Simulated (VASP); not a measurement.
A run of VASP 6.6.1 is set up as follows.

File INCAR:

```
SYSTEM = InAs
ALGO     = Normal         ! electronic algorithm
DIPOL    = 0.5 0.5 0.387
EDIFF    = 1E-6           ! SCF threshold, eV
ENCUT    = 400            ! plane-wave cutoff, eV
GGA      = PE             ! functional
GGA_COMPAT= .FALSE.      
IDIPOL   = 3            
ISIF     = 2              ! what is computed and relaxed
ISMEAR   = 0              ! smearing method
IVDW     = 12             ! dispersion correction
LASPH    = .TRUE.         ! aspherical terms in the spheres
LCHARG   = .FALSE.        ! write CHGCAR
LDIPOL   = .TRUE.       
LREAL    = .FALSE.        ! projectors in reciprocal space
LWAVE    = .FALSE.        ! write WAVECAR
NBANDS   = 26             ! bands
NELM     = 120            ! most SCF steps
NELMDL   = -8           
PREC     = Accurate       ! precision mode
SIGMA    = 0.05           ! smearing width, eV
```

Contents of KPOINTS:

```
k-points
0
G
  6 6 1
  0 0 0
```

Contents of POSCAR:

```
InAs
1.0
    4.3353559979      0.0000000000      0.0000000000
   -2.1676779990      3.7545284287      0.0000000000
    0.0000000000      0.0000000000     18.8390615430
In As
2 2
Direct
    0.3333333333      0.6666666667      0.2744048986
    0.3333333333      0.6666666667      0.5350086850
    0.6666666667      0.3333333333      0.2388654015
    0.6666666667      0.3333333333      0.4994691880
```

Potentials or basis: VASP PAW PBE potentials, release 64 (In_d, As).

The run is started by

```bash
$ cat potpaw_PBE.64/In_d/POTCAR potpaw_PBE.64/As/POTCAR > POTCAR
$ mpirun -np 1 vasp_std > vasp.out
```

Task: Predict the dispersion energy per atom.

Result: -0.170 eV.

Task: What does it give for the band gap on the k mesh?

Result: 0.10 eV, indirect (least direct gap 0.11 eV).

Task: Estimate the largest force.

Result: 0.081 eV/Å.

Forces on the atoms (eV/Å):
```
In   0.000  0.000  0.081
In   0.000  0.000  0.010
As   0.000  0.000 -0.013
As   0.000  0.000 -0.078
```

Caveat: spin-orbit coupling is left out, which moves the levels of the heavy elements.

Timing: the PBE+D3(BJ) single point behind this (4 atoms in its input) took 67 s of wall time on one MPI rank of Intel Xeon Platinum 8488C (Sapphire Rapids). The host was shared with other jobs.
